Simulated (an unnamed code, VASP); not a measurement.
Al2O3 in VASP and in the unnamed code

```
Al O
1.0
     2.84392   -0.00671   -0.00091
    -1.42776    2.46855    0.00074
    -0.00296    0.00105    9.25887
Al O
2 3
Direct
  0.01760 0.02292 0.14741
  0.00164 0.99526 0.85188
  0.34884 0.68813 0.21842
  0.66953 0.34116 0.99977
  0.33392 0.66293 0.78069
```

Alike in both runs: task single point; functional LDA; k mesh 3 × 3 × 1; no spin polarisation.

|  | VASP | unnamed code |
| --- | --- | --- |
| version | VASP 6.6.1 | unnamed code |
| potentials or method | VASP PAW LDA potentials, release 64 (Al, O), cutoff 520 eV | plane waves, PAW |
| occupations | gaussian, width 0.01 eV | fixed |
| valence electrons in the cell | 24 | 24 |

```tsv
	VASP	unnamed code	unnamed code less VASP
pressure (GPa)	0.7	0.0	-0.74
traceless stress, the component that is largest in VASP (GPa)	-0.47	0.12	+0.585
rms of the force components (eV/Å)	0.019	0.011	-0.0088
```

LDA's correlation is that of Perdew and Zunger in VASP and of Perdew and Wang (1992) in the unnamed code. Atom by atom the forces differ by 0.014 eV/Å (rms over components). The unnamed code's warnings: stress scf threshold loose.

The k mesh is coarse, so the values compare programs but aren't converged.
